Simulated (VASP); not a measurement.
# ZnO (P6_3mc) in VASP: electric field gradients with PBE

Aim: the electric field gradients of ZnO with PBE.

All numbers are computed with VASP 6.6.1; they aren't measurements. Logs are shortened: lines on timing, memory, paths and dates and some standing lists are left out, and cuts for length are marked.

### Step 1. The cell of the first run

The structure is hexagonal, space group P6_3mc (No. 186). Conventional cell: a = 3.249 Å, b = 3.249 Å, c = 5.204 Å, α = 90.00°, β = 90.00°, γ = 120.00°. Zn (site symmetry 3m) has 4 O at 1.97 to 1.99 Å within 2.6 Å. Within 2.6 Å of O (site symmetry 3m) lie 4 Zn at 1.97 to 1.99 Å.

### Step 2. Electric field gradients, PBE

File INCAR:

```
SYSTEM = ZnO
ALGO = Normal ; EDIFF = 1E-8
ENCUT = 520 ; GGA = PE
GGA_COMPAT = .FALSE. ; ISIF = 2
ISMEAR = -1 ; LASPH = .TRUE.
LCHARG = .FALSE. ; LEFG = .TRUE.
LREAL = .FALSE. ; LWAVE = .FALSE.
NBANDS = 26 ; NELM = 120
PREC = Accurate ; SIGMA = 0.02
```

File KPOINTS:

```
k-points
0
G
  11 11 6
  0 0 0
```

File POSCAR:

```
ZnO
1.0
    3.2494000000      0.0000000000      0.0000000000
   -1.6247000000      2.8140629471      0.0000000000
    0.0000000000      0.0000000000      5.2038000000
Zn O
2 2
Direct
    0.3333333333      0.6666666667      0.0000000000
    0.6666666667      0.3333333333      0.5000000000
    0.3333333333      0.6666666667      0.3821000000
    0.6666666667      0.3333333333      0.8821000000
```

Potentials or basis: VASP PAW PBE potentials, release 64 (Zn, O).

Command:

```console
cat potpaw_PBE.64/Zn/POTCAR potpaw_PBE.64/O/POTCAR > POTCAR
mpirun -np 1 vasp_std > vasp.out
```

OUTCAR:

```text
SYSTEM = ZnO
   EDIFF = 1E-8
   ENCUT = 520
   GGA = PE
   ISIF = 2
   ISMEAR = -1
   LASPH = .TRUE.
   LREAL = .FALSE.
   NELM = 120
   PREC = Accurate

 ion  position               nearest neighbor table
   1  0.333  0.667  0.000-   4 1.97   4 1.97   4 1.97   3 1.99
   2  0.667  0.333  0.500-   3 1.97   3 1.97   3 1.97   4 1.99
   3  0.333  0.667  0.382-   2 1.97   2 1.97   2 1.97   1 1.99
   4  0.667  0.333  0.882-   1 1.97   1 1.97   1 1.97   2 1.99

  LATTYP: Found a hexagonal cell.
 ALAT       =     3.2494000000
 C/A-ratio  =     1.6014648858

  Lattice vectors:

 A1 = (   3.2494000000,   0.0000000000,   0.0000000000)
 A2 = (  -1.6247000000,   2.8140629471,   0.0000000000)
 A3 = (   0.0000000000,   0.0000000000,   5.2038000000)

Analysis of symmetry for initial positions (statically):
=====================================================================
 Subroutine PRICEL returns:
 Original cell was already a primitive cell.

 Routine SETGRP: Setting up the symmetry group for a
 hexagonal supercell.

 Subroutine GETGRP returns: Found 12 space group operations
 (whereof  6 operations were pure point group operations)
 out of a pool of 24 trial point group operations.

The static configuration has the point symmetry C_3v.
 The point group associated with its full space group is C_6v.

Analysis of symmetry for dynamics (positions and initial velocities):
=====================================================================
 Subroutine PRICEL returns:
 Original cell was already a primitive cell.

 Routine SETGRP: Setting up the symmetry group for a
 hexagonal supercell.

 Subroutine GETGRP returns: Found 12 space group operations
 (whereof  6 operations were pure point group operations)
 out of a pool of 24 trial point group operations.

The dynamic configuration has the point symmetry C_3v.
 The point group associated with its full space group is C_6v.

 Subroutine INISYM returns: Found 12 space group operations
 (whereof  6 operations are pure point group operations),
 and found     1 'primitive' translations

----------------------------------------------------------------------------------------

                                     Primitive cell

  volume of cell :      47.5836

  direct lattice vectors                    reciprocal lattice vectors
     3.249400000  0.000000000  0.000000000     0.307749123  0.177679039  0.000000000
    -1.624700000  2.814062947  0.000000000     0.000000000  0.355358078  0.000000000
     0.000000000  0.000000000  5.203800000     0.000000000  0.000000000  0.192167262

  length of vectors
     3.249400000  3.249400000  5.203800000     0.355358078  0.355358078  0.192167262

  position of ions in fractional coordinates (direct lattice)
     0.333333333  0.666666667  0.000000000
     0.666666667  0.333333333  0.500000000
     0.333333333  0.666666667  0.382100000
     0.666666667  0.333333333  0.882100000

  ion indices of the primitive-cell ions
   primitive index   ion index
                 1           1
                 2           2
                 3           3
                 4           4

----------------------------------------------------------------------------------------

 KPOINTS: k-points

Automatic generation of k-mesh.
 Grid dimensions read from file:
 generate k-points for:   11   11    6

 Generating k-lattice:

  Cartesian coordinates                     Fractional coordinates (reciprocal lattice)
     0.027977193  0.016152640  0.000000000     0.090909091 -0.000000000  0.000000000
     0.000000000  0.032305280  0.000000000     0.000000000  0.090909091  0.000000000
     0.000000000  0.000000000  0.032027877     0.000000000  0.000000000  0.166666667

  Length of vectors
[... 38 lines left out ...]
   number of dos      NEDOS =    301   number of ions     NIONS =      4
   total plane-waves  NPLWV =  23040
   dimension x,y,z NGX =    24 NGY =   24 NGZ =   40
   dimension x,y,z NGXF=    48 NGYF=   48 NGZF=   80
   ions per type =               2   2
   NGX,Y,Z   is equivalent  to a cutoff of  12.28, 12.28, 12.78 a.u.
   NGXF,Y,Z  is equivalent  to a cutoff of  24.56, 24.56, 25.56 a.u.
 SYSTEM =  ZnO
   PREC   = accura    normal or accurate (medium, high low for compatibility)
   ISTART =      0    job   : 0-new  1-cont  2-samecut
   ICHARG =      2    charge: 1-file 2-atom 10-const
   ISPIN  =      1    spin polarized calculation?
   LNONCOLLINEAR =      F non collinear calculations
   LSORBIT =      F    spin-orbit coupling
   LASPH  =      T    aspherical Exc in radial PAW
   ENCUT  =  520.0 eV  38.22 Ry    6.18 a.u.   6.04  6.04  9.68*2*pi/ulx,y,z
   NELM   =    120;   NELMIN=  2; NELMDL= -5     # of ELM steps
   EDIFF  = 0.1E-07   stopping-criterion for ELM
   LREAL  =      F    real-space projection
   EDIFFG = 0.1E-06   stopping-criterion for IOM
   NSW    =      0    number of steps for IOM
   IBRION =     -1    ionic relax: 0-MD 1-quasi-New 2-CG
   NFREE  =      0    steps in history (QN), initial steepest desc. (CG)
   ISIF   =      2    stress and relaxation
   ISYM   =      2    0-nonsym 1-usesym 2-fastsym
   POTIM  = 0.5000    time-step for ionic-motion
   TEBEG  =    0.0;   TEEND  =   0.0 temperature during run
   PSTRESS=    0.0 pullay stress
   NELECT =      36.0000    total number of electrons
   NUPDOWN=      -1.0000    fix difference up-down
   EMIN   =  10.00;   EMAX   =-10.00  energy-range for DOS
   EFERMI =   0.00;   METHOD = LEGACY
   ISMEAR =    -1;   SIGMA  =   0.02  broadening in eV -4-tet -1-fermi 0-gaus
   EFERMI_NEDOS =   21; number of points for ismear=-14 and -15
   IALGO  =     38    algorithm
   IMIX   =      4    mixing-type and parameters
     AMIX     =   0.40;   BMIX     =  1.00
     AMIX_MAG =   1.60;   BMIX_MAG =  1.00
  volume/ion in A,a.u.               =      11.90        80.28
  Fermi-wavevector in a.u.,A,eV,Ry     =   1.491729  2.818958 30.276420  2.225254
  Thomas-Fermi vector in A             =   2.604347
   LORBIT       =      0    0 simple, 1 ext, 2 COOP (PROOUT), +10 PAW based schemes
   GGA     = PE    functional components
   LHFCALC =     F    Hartree Fock is set to
   AEXX    =    0.0000 exact exchange contribution
   IVDW    =     0    specifies the selected vdW correction
   LEPSILON=     F    determine dielectric tensor
   LRPA    =     F    only Hartree local field effects (RPA)
 non-spin polarized calculation
  energy-cutoff  :      520.00
  volume of cell :       47.58
 maximum number of plane-waves:      1300
   NGX = 13   NGY = 13   NGZ = 19

 number of electron      36.0000016 magnetization

 Free energy of the ion-electron system (eV)
  ---------------------------------------------------
  ext. energy  EPLUGINS =         0.00000000
  ---------------------------------------------------
  free energy    TOTEN  =       -17.82221647 eV

  energy without entropy =      -17.82221647  energy(sigma->0) =      -17.82221647

 E-fermi :   1.6041     XC(G=0): -10.9130

 val. band max:        1.2079966416   @ k =   0.0000   0.0000   0.0000
 cond. band min:       1.9976469478   @ k =   0.0000   0.0000   0.0000
 fundamental gap:      0.7896503062
 Fermi energy:         1.6040799054

 k-point     1 :       0.0000    0.0000    0.0000
  band No.  band energies     occupation
      1     -16.8869      2.00000
      2     -16.1574      2.00000
      3      -4.4999      2.00000
      4      -4.4999      2.00000
      5      -4.4128      2.00000
      6      -4.4041      2.00000
[... 685 lines left out ...]
     25      14.2500      0.00000
     26      15.7550      0.00000

 [... further k-points ...]

------------------------ aborting loop because EDIFF is reached ----------------------------------------

  FORCE on cell =-STRESS in cart. coord.  units (eV):
  Direction    XX          YY          ZZ          XY          YZ          ZX
  --------------------------------------------------------------------------------------
  -------------------------------------------------------------------------------------
  Total        1.7577583      1.7577583      1.8352594      0.0000000      0.0000000      0.0000000
  in kB       59.1850682     59.1850682     61.7945907      0.0000000      0.0000000      0.0000000
  external PRESSURE =      60.0549090 kB  Pullay stress =       0.0000000 kB

 VOLUME and BASIS-vectors are now :
 -----------------------------------------------------------------------------
  energy-cutoff  :      520.00
  volume of cell :       47.58
      direct lattice vectors                 reciprocal lattice vectors
     3.249400000  0.000000000  0.000000000     0.307749123  0.177679039  0.000000000
    -1.624700000  2.814062947  0.000000000     0.000000000  0.355358078  0.000000000
     0.000000000  0.000000000  5.203800000     0.000000000  0.000000000  0.192167262

 POSITION                                       TOTAL-FORCE (eV/Angst)
 -----------------------------------------------------------------------------------
     -0.00000      1.87604      0.00000         0.000000     -0.000000      0.032680
      1.62470      0.93802      2.60190        -0.000000     -0.000000      0.032680
     -0.00000      1.87604      1.98837         0.000000      0.000000     -0.032680
      1.62470      0.93802      4.59027        -0.000000     -0.000000     -0.032680
 -----------------------------------------------------------------------------------
    total drift:                               -0.000000     -0.000000     -0.000164

  FREE ENERGIE OF THE ION-ELECTRON SYSTEM (eV)
  ---------------------------------------------------
  free  energy   TOTEN  =       -17.8222164676 eV

  energy  without entropy=      -17.8222164676  energy(sigma->0) =      -17.82221647

 Electric field gradients (V/A^2)
---------------------------------------------------------------------
 ion       V_xx      V_yy      V_zz      V_xy      V_xz      V_yz
---------------------------------------------------------------------
   1      -3.798    -3.799     7.598    -0.001     0.000    -0.000
   2      -3.798    -3.799     7.598    -0.001    -0.000     0.000
   3       1.676     1.672    -3.348    -0.004     0.000    -0.000
   4       1.676     1.672    -3.348    -0.004    -0.000     0.000
---------------------------------------------------------------------

 Electric field gradients after diagonalization (V/A^2)
 (convention: |V_zz| > |V_xx| > |V_yy|)
----------------------------------------------------------------------
 ion       V_xx      V_yy      V_zz     asymmetry (V_yy - V_xx)/ V_zz
----------------------------------------------------------------------
   1      -3.800    -3.798     7.598       0.000
   2      -3.800    -3.798     7.598       0.000
   3       1.678     1.669    -3.348       0.003
   4       1.678     1.669    -3.348       0.003
----------------------------------------------------------------------

           NMR quadrupolar parameters

 Cq : quadrupolar parameter    Cq=e*Q*V_zz/h
 eta: asymmetry parameters     (V_yy - V_xx)/ V_zz
 Q  : nuclear electric quadrupole moment in mb (millibarn)
----------------------------------------------------------------------
 ion       Cq(MHz)       eta       Q (mb)
----------------------------------------------------------------------
   1       0.018       0.000       1.000
   2       0.018       0.000       1.000
   3      -0.008       0.003       1.000
   4      -0.008       0.003       1.000
----------------------------------------------------------------------
```

Wall time 85 s (1 thread of AMD EPYC 7R43 (Zen 3), shared host); peak memory 0.17 GiB.

What came out:

| Quantity | Value |
| --- | --- |
| Free energy | -17.8222 eV |
| Pressure | 6.0 GPa |
| Largest force | 0.033 eV/Å |
| Band gap on the k mesh | 0.79 eV |
| Largest electric field gradient by atom | Zn +7.6; O -3.3 V/Å² |

Forces in eV/Å, atoms in the order of the input:
```
Zn   0.000  0.000  0.033
Zn   0.000  0.000  0.033
O    0.000  0.000 -0.033
O    0.000  0.000 -0.033
```

Stress tensor (GPa, compression positive):
```
5.92 0.00 0.00
0.00 5.92 0.00
0.00 0.00 6.18
```

Electric field gradients, principal values (V/Å²):
| atom | least | middle | greatest (by size) |
| --- | --- | --- | --- |
| 1 Zn | -3.798 | -3.800 | 7.598 |
| 2 Zn | -3.798 | -3.800 | 7.598 |
| 3 O | 1.669 | 1.678 | -3.348 |
| 4 O | 1.669 | 1.678 | -3.348 |

Caveat: the cell stands under pressure; semilocal functionals underestimate gaps, and a narrow one can read as zero; without QUAD_EFG the Cq values of the log hold for a quadrupole moment of 1 mb, not for the nuclei.
